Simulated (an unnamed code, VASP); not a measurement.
Two plane-wave programs on SrTiO3

```
Sr Ti O
1.0
    -2.77771    2.77771    3.94644
     2.77771   -2.77771    3.94644
     2.77771    2.77771   -3.94644
Sr Ti O
2 2 6
Direct
  0.75000 0.25000 0.50000
  0.25000 0.75000 0.50000
  0.00000 0.00000 0.00000
  0.50000 0.50000 0.00000
  0.25000 0.25000 0.00000
  0.75000 0.75000 0.00000
  0.72819 0.22819 0.95639
  0.22819 0.27181 0.50000
  0.27181 0.77181 0.04361
  0.77181 0.72819 0.50000
```

Alike in both runs: functional PBE; k mesh 8 × 8 × 8; occupations gaussian, width 0.02 eV; no spin polarisation.

The unnamed code relaxed the structure, and its values are those at the end. VASP's run is a single point on that final structure, the one shown.

```csv
,VASP,unnamed code
version,VASP 6.6.1,unnamed code
potentials or method,"VASP PAW PBE potentials, release 64 (Sr_sv, Ti_sv, O)","scalar-relativistic, plane waves, PAW"
plane-wave cutoff (eV),520,420
valence electrons in the cell,80,80
```

```tsv
	VASP	unnamed code	unnamed code less VASP
gap on the k mesh at the Fermi level (eV)	1.90	1.93	+0.029
least direct gap on the mesh (eV)	1.90	1.93	+0.030
pressure (GPa)	0.6	0.0	-0.61
```

Cost of the runs:

|  | unnamed code | VASP |
| --- | --- | --- |
| wall time | 115 s | not given |
| run on | 2 threads | 1 core |
| processor | Arm Neoverse V2 | virtual AMD Turin |
| launch command | `dft run input.yaml --threads 2 --pin off --max-ram 5120MiB --backend cpu --events-out ev --progress --plain --runs-dir out` | `mpirun -np 1 vasp_std > vasp.out` |

Each time is that of a single run on a host shared with other jobs, which can slow it. The unnamed code's time covers its whole relaxation, of 11 steps. The unnamed code was a development build. These times show the scale of the cost.
